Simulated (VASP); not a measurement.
Input of a VASP 6.6.1 run:

Contents of POSCAR:

```
Al3Cu
1.0
    3.8891206689     -0.1944560334      0.0000000000
   -0.1944560334      3.8891206689      0.0000000000
    0.0000000000      0.0000000000      3.8891206689
Al Cu
3 1
Direct
    0.0000000000      0.5000000000      0.5000000000
    0.5000000000      0.0000000000      0.5000000000
    0.5000000000      0.5000000000      0.0000000000
    0.0000000000      0.0000000000      0.0000000000
```

Contents of INCAR.step1:

```
SYSTEM = Al3Cu
  PREC = Accurate
  ENCUT = 520
  ISMEAR = 0
  SIGMA = 0.15
  LREAL = .False.
  LASPH = .True.
  NELM = 60
  NBANDS = 18
  GGA = PE
  ALGO = Normal
  EDIFF = 1E-4
  LWAVE = .True.
  LCHARG = .False.
```

File INCAR.step2:

```
SYSTEM = Al3Cu
  PREC = Accurate
  ENCUT = 520
  EDIFF = 1E-6
  ISMEAR = 0
  SIGMA = 0.15
  LREAL = .False.
  LASPH = .True.
  NELM = 60
  ALGO = Normal
  ISIF = 2
  LWAVE = .False.
  LCHARG = .False.
  METAGGA = R2SCAN
  LMIXTAU = .True.
  NBANDS = 18
  ISTART = 1
```

KPOINTS

```
Automatic mesh
0
Gamma
  12 12 12
  0 0 0
```

Potentials or basis: VASP PAW PBE potentials, release 64 (Al, Cu).

Run with:

```sh
$ cat potpaw_PBE.64/Al/POTCAR potpaw_PBE.64/Cu/POTCAR > POTCAR
$ cp INCAR.step1 INCAR
$ mpirun -np 1 vasp_std > vasp.out
$ cp INCAR.step2 INCAR
$ mpirun -np 1 vasp_std > vasp.out
```

Problem. What does it give for the band gap on the k mesh?

Solution. Zero (bands 10 and 11 overlap by 4.50 eV).

Problem. Estimate the pressure.

Solution. 0.9 GPa.

Stress tensor (GPa, compression positive):
```
 1.63  3.85  0.00
 3.85  1.63  0.00
 0.00  0.00 -0.50
```

Caveat: the cell differs from its parent crystal (strain -0.1000 x Voigt [0, 0, 0, 0, 0, 1]); the PAW data sets were made with another functional, which shifts forces and pressure a little.

Timing: the r2SCAN single point behind this (4 atoms in its input) took 14 min (wall time) on one MPI rank of Intel Xeon 8259CL. The host was shared, so the time is rough.
